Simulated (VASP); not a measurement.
Wanted: the native input for a VASP 6.6.1 run.

```yaml
Task: relaxation of the atoms
Functional: PBEsol
Potentials_or_basis: VASP PAW PBE potentials, release 64 (Ti_sv, C)
Cutoff: 520 eV
k_mesh: 5 × 5 × 1
Occupations: gaussian, width 0.1 eV
Spin: no spin polarisation
Dipole_correction: yes
Atoms_held_fixed_from_0: "[0, 1, 2, 3, 4, 5, 6, 7, 8, 9, 10, 11]"
Further_INCAR_settings: ALGO = Normal; EDIFF = 1e-07; IBRION = 2; EDIFFG = -0.025; NSW = 36
Atoms_held_along_some_axes_from_0: atom 12 along a and b
```

The structure of Ti12C lies in POSCAR:

```
Ti12C
1.0
    5.7352564297      0.0000000000      0.0000000000
    0.0000000000      5.7352564297      0.0000000000
    0.0000000000      0.0000000000     19.2700584075
Ti C
12 1
Selective dynamics
Direct
    0.2500000000      0.2500000000      0.2075759147  F F F
    0.2500000000      0.7500000000      0.2075759147  F F F
    0.7500000000      0.2500000000      0.2075759147  F F F
    0.7500000000      0.7500000000      0.2075759147  F F F
    0.0000000000      0.0000000000      0.3052972905  F F F
    0.0000000000      0.5000000000      0.3052972905  F F F
    0.5000000000      0.0000000000      0.3052972905  F F F
    0.5000000000      0.5000000000      0.3052972905  F F F
    0.2500000000      0.2500000000      0.4032192453  F F F
    0.2500000000      0.7500000000      0.4032192453  F F F
    0.7500000000      0.2500000000      0.4032192453  F F F
    0.7500000000      0.7500000000      0.4032192453  F F F
    0.5000000000      0.5000000000      0.4405829099  F F T
```

These files were run (other wordings do the same):

INCAR

```
SYSTEM = Ti12C
PREC = Accurate
ENCUT = 520
EDIFF = 1E-7
ISMEAR = 0
SIGMA = 0.1
LREAL = .FALSE.
LASPH = .TRUE.
NELM = 60
ALGO = Normal
ISIF = 2
LWAVE = .FALSE.
LCHARG = .FALSE.
LDIPOL = .TRUE.
IDIPOL = 3
DIPOL = 0.5 0.5 0.316
GGA = PS
IBRION = 2
NSW = 36
EDIFFG = -0.025
KPAR = 4
```

KPOINTS

```
Automatic mesh
0
G
  5 5 1
  0 0 0
```

Potentials or basis: VASP PAW PBE potentials, release 64 (Ti_sv, C).

The run is started by

```bash
$ cat potpaw_PBE.64/Ti_sv/POTCAR potpaw_PBE.64/C/POTCAR > POTCAR
$ mpirun -np 4 vasp_std > vasp.out
```

It gave:

The energy gained by relaxing is 40.1 meV/atom. The ionic steps are 4 and the band gap on the k mesh is zero (bands 74 and 75 overlap by 0.20 eV).

Wall time 13 min on 4 MPI ranks on Intel(R) Xeon(R) 6975P-C (Granite Rapids) (shared host), peak memory 0.9 GiB a rank.
